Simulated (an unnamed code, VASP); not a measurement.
**Two plane-wave programs on SiW2**

```
Si W
1.0
     2.74664    0.00000    0.00000
    -1.37332    2.37866    0.00000
     0.00000    0.00000    7.85700
Si W
1 2
Cartesian
  0.0000 0.0000 0.0000
  0.0000 0.0000 5.2366
  0.0000 0.0000 2.6204
```

Alike in both runs: functional PBE; k mesh 6 × 6 × 4; occupations gaussian, width 0.1 eV; no spin polarisation.

The unnamed code relaxed the structure, and its values are those at the end. VASP's run is a single point on that final structure, the one shown.

|  | VASP | unnamed code |
| --- | --- | --- |
| version | VASP 6.6.1 | unnamed code |
| potentials or method | VASP PAW PBE potentials, release 64 (Si, W_sv) | scalar-relativistic, plane waves, PAW |
| plane-wave cutoff (eV) | 520 | 420 |
| valence electrons in the cell | 32 | 32 |

|  | VASP | unnamed code | unnamed code less VASP |
| --- | --- | --- | --- |
| gap on the k mesh at the Fermi level (eV) | none | none | - |
| pressure (GPa) | 0.3 | 0.0 | -0.33 |
| rms of the force components (eV/Å) | 0.007 | 0.002 | -0.0048 |

A gap of «none» marks a metal or a gap that the smearing closes.

The k mesh is coarse, so the values compare programs but aren't converged. Neither program's run includes spin-orbit coupling.

How long it took:

|  | unnamed code | VASP |
| --- | --- | --- |
| wall time | 11 s | not given |
| run on | 1 thread | 1 core |
| processor | Intel Xeon 6975P-C (Granite Rapids) | Intel Xeon 6975P-C (Granite Rapids) |
| launch command | `dft run input.yaml --threads 1 --pin off --max-ram 2560MiB --backend cpu --events-out ev --progress --plain --runs-dir out` | `mpirun -np 1 vasp_std > vasp.out` |

Each time is that of a single run on a shared host, so it is rough. The unnamed code's time covers its whole relaxation, of 14 steps. The unnamed code was a development build.
